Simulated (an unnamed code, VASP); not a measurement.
Zn2SnN3 in VASP and in the unnamed code

```
CELL_PARAMETERS angstrom
3.82500 0.00000 0.00000
-1.91250 3.31255 0.00000
0.00000 0.00000 7.53119
ATOMIC_POSITIONS crystal
Zn 0.00000 0.00000 0.26510
Zn 0.00000 0.00000 0.73490
Sn 0.00000 0.00000 0.00000
N 0.50000 0.00000 0.00000
N 0.00000 0.50000 0.00000
N 0.50000 0.50000 0.00000
```

Alike in both runs: task relaxation of cell and atoms; functional PBE; k mesh 6 × 6 × 2; occupations gaussian, width 0.1 eV; no spin polarisation.

|  | VASP | unnamed code |
| --- | --- | --- |
| version | VASP 6.6.1 | unnamed code |
| potentials or method | VASP PAW PBE potentials, release 64 (Zn, Sn_d, N), cutoff 600 eV | scalar-relativistic, plane waves, PAW |
| valence electrons in the cell | 53 | 53 |

The unnamed code gave:

| Quantity | Value |
| --- | --- |
| gap on the k mesh at the Fermi level, each at its own relaxed structure (eV) | none |
| relaxed volume (Å³/atom) | 22.56 |
| relaxed cell length with the largest relative difference (Å) | 7.946 |

What did VASP give for the same quantities?

gap on the k mesh at the Fermi level, each at its own relaxed structure (eV): none; relaxed volume (Å³/atom): 22.47; relaxed cell length with the largest relative difference (Å): 7.927.

A gap of «none» marks a metal or a gap that the smearing closes.

The k mesh is coarse, so the values compare programs but aren't converged. Noted on VASP's run: the volume moved by over 15 %.

Cost of the runs:

- unnamed code: 93 s of wall time on 1 thread of an Intel Xeon at 2.5 GHz (Skylake/Cascade Lake), started by `dft run input.yaml --threads 1 --pin off --max-ram 2560MiB --backend cpu --events-out ev --progress --plain --runs-dir out`.

Each time is that of a single run on a host shared with other jobs, which can slow it. The unnamed code's time covers its whole relaxation, of 10 steps. The unnamed code was a development build.
